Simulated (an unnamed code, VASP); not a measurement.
## One calculation of Co, two programs

INCAR

```
  ALGO = Normal
  EDIFF = 1E-7
  ENCUT = 520
  GGA = CA
  ISIF = 2
  ISMEAR = -1
  LASPH = T
  LCHARG = F
  LREAL = F
  LWAVE = F
  NBANDS = 16
  NELM = 80
  PREC = Accurate
  SIGMA = 0.1
```

The input KPOINTS:

```
k-points
0
Gamma
  25 25 13
```

POSCAR

```
Co
1.0
    2.4919492053      0.0000000000      0.0000000000
   -1.2459746026      2.1580913167      0.0000000000
    0.0000000000      0.0000000000      4.0145127864
Co
2
Direct
    0.3333333333      0.6666666667      0.2500000000
    0.6666666667      0.3333333333      0.7500000000
```

Input for the unnamed code:

```yaml
crystal:
  lattice:
    - [2.4919492027, 0.0, 0.0]
    - [-1.2459746013, 2.1580913145, 0.0]
    - [0.0, 0.0, 4.0145127709]
  atoms:
    - { symbol: Co, position: [0.3333333333, 0.6666666667, 0.25] }
    - { symbol: Co, position: [0.6666666667, 0.3333333333, 0.75] }
hamiltonian:
  xc: lda
  pseudopotentials:
    kind: paw
    paw:
      Co: "pseudopotentials/Co.paw"
basis:
  ecutwfc: 420
  fft_grid_basis: typed
kpoints:
  mp_grid: { grid: [25, 25, 13], shift: [0, 0, 0] }
magnetization:
  spin_polarized: false
scf:
  occupations: { method: fermi_dirac, width: 0.1 }
output:
  stress: true
```

Alike in both runs: task single point; functional LDA; k mesh 25 × 25 × 13; occupations fermi-dirac, width 0.1 eV; no spin polarisation.

|  | VASP | unnamed code |
| --- | --- | --- |
| version | VASP 6.6.1 | unnamed code |
| potentials or method | VASP PAW LDA potentials, release 64 (Co), cutoff 520 eV | plane waves (420 eV) with PAW, scalar-relativistic |
| valence electrons in the cell | 18 | 34 |

```csv
,VASP,unnamed code,unnamed code less VASP
pressure (GPa),-27.1,-26.9,+0.20
"traceless stress, the component that is largest in VASP (GPa)",-0.51,-0.45,+0.057
```

LDA's correlation is that of Perdew and Zunger in VASP and of Perdew and Wang (1992) in the unnamed code. VASP's potentials hold 18 valence electrons a cell and the unnamed code's 34, so a difference there can come from the potentials and not from the codes.
